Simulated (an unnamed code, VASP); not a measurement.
Ge: VASP beside the unnamed code

```
CELL_PARAMETERS angstrom
-4.05849 0.00000 0.00000
0.00000 0.00000 -6.69306
0.00000 -7.02950 0.00000
ATOMIC_POSITIONS crystal
Ge 0.00000 0.93721 0.33333
Ge 0.50000 0.93721 0.83333
Ge 0.50000 0.43721 0.16667
Ge 0.00000 0.43721 0.66667
Ge 0.00000 0.56279 0.33333
Ge 0.50000 0.56279 0.83333
Ge 0.50000 0.06279 0.16667
Ge 0.00000 0.06279 0.66667
```

Alike in both runs: task single point; functional PBE; k mesh 10 × 6 × 6; occupations gaussian, width 0.15 eV; no spin polarisation.

```csv
,VASP,unnamed code
version,VASP 6.6.1,unnamed code
potentials or method,"VASP PAW PBE potentials, release 64 (Ge_d)","scalar-relativistic, plane waves, PAW"
plane-wave cutoff (eV),520,420
valence electrons in the cell,112,112
```

The unnamed code gave:

```
gap on the k mesh at the Fermi level (eV) : none
pressure (GPa)                            : 0.0
```

Problem. Estimate VASP's values.

Solution. gap on the k mesh at the Fermi level (eV): none; pressure (GPa): -0.1.

A gap of «none» marks a metal or a gap that the smearing closes. With one functional, cell and mesh, what is left measures potentials, basis and numerics.

Cost of the runs:

- unnamed code: 30 s of wall time on 4 threads of an Arm Neoverse V1, started by `dft run input.yaml --threads 4 --pin off --max-ram 8192MiB --backend cpu --events-out ev --progress --plain --runs-dir out`.

Each run was timed once on a shared host, so it is rough. A time includes anything else that the run computed. The unnamed code was a development build. These times show the scale of the cost.
